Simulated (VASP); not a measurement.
Runs of VASP 6.6.1 on Ni. It takes space group Fm-3m (No. 225, cubic). Conventional cell: a = 3.519 Å, b = 3.519 Å, c = 3.519 Å, α = 90.00°, β = 90.00°, γ = 90.00°. Ni (site symmetry m-3m) has 12 Ni at 2.49 Å within 3.3 Å. 

| task | level | potentials or basis | spin | gap on the mesh (eV) | pressure (GPa) | moment (μB) |
| --- | --- | --- | --- | --- | --- | --- |
| single point | PBE | VASP PAW PBE potentials, release 64 (Ni) | collinear, ferromagnetic start | none | 0.0 | 0.61 |
| electric field gradients | r2SCAN | VASP PAW PBE potentials, release 64 (Ni) | collinear, ferromagnetic start | none | -6.5 | 0.74 |
| single point | LDA | VASP PAW LDA potentials, release 64 (Ni) | collinear, ferromagnetic start | none | -16.9 | 0.59 |
| electric field gradients | PBEsol | VASP PAW PBE potentials, release 64 (Ni) | collinear, ferromagnetic start | none | -9.6 | 0.62 |
| single point | PBEsol | VASP PAW PBE potentials, release 64 (Ni) | collinear, ferromagnetic start | none | -9.6 | 0.62 |
| electric field gradients | LDA | VASP PAW LDA potentials, release 64 (Ni) | collinear, ferromagnetic start | none | -16.9 | 0.59 |
| single point | PBE | VASP PAW PBE potentials, release 64 (Ni) | off | none | (a) | - |
| single point | PBE | VASP PAW PBE potentials, release 64 (Ni) | non-collinear, typed start, SOC | - | 0.0 | 0.61 |

Alike in all rows: cell as given; k mesh 18 × 18 × 18; cutoff (eV) 520; smearing fermi-dirac 0.08 eV.

Question: Fill in the values left out.

Answer: (a) -0.9.

Caveats: the cell stands under tension (at least some runs); the PAW data sets were made with another functional, which shifts forces and pressure a little (at least some runs).

A gap of «none» marks levels without a gap at the run's occupations.

Timing: 8 timed runs behind this took 23 s to 9.1 min of wall time each (median 92 s), on one MPI rank of Intel Xeon Platinum 8259CL (Skylake/Cascade Lake). Among them: PBE single point (2 runs), 23 to 88 s each; PBEsol single point, 85 s; LDA single point, 91 s; PBE single point with spin-orbit coupling, 9.1 min. Launch command of the longest: `mpirun -np 1 vasp_ncl > vasp.out`. Each time covers all that its run computed. The hosts were shared with other jobs.
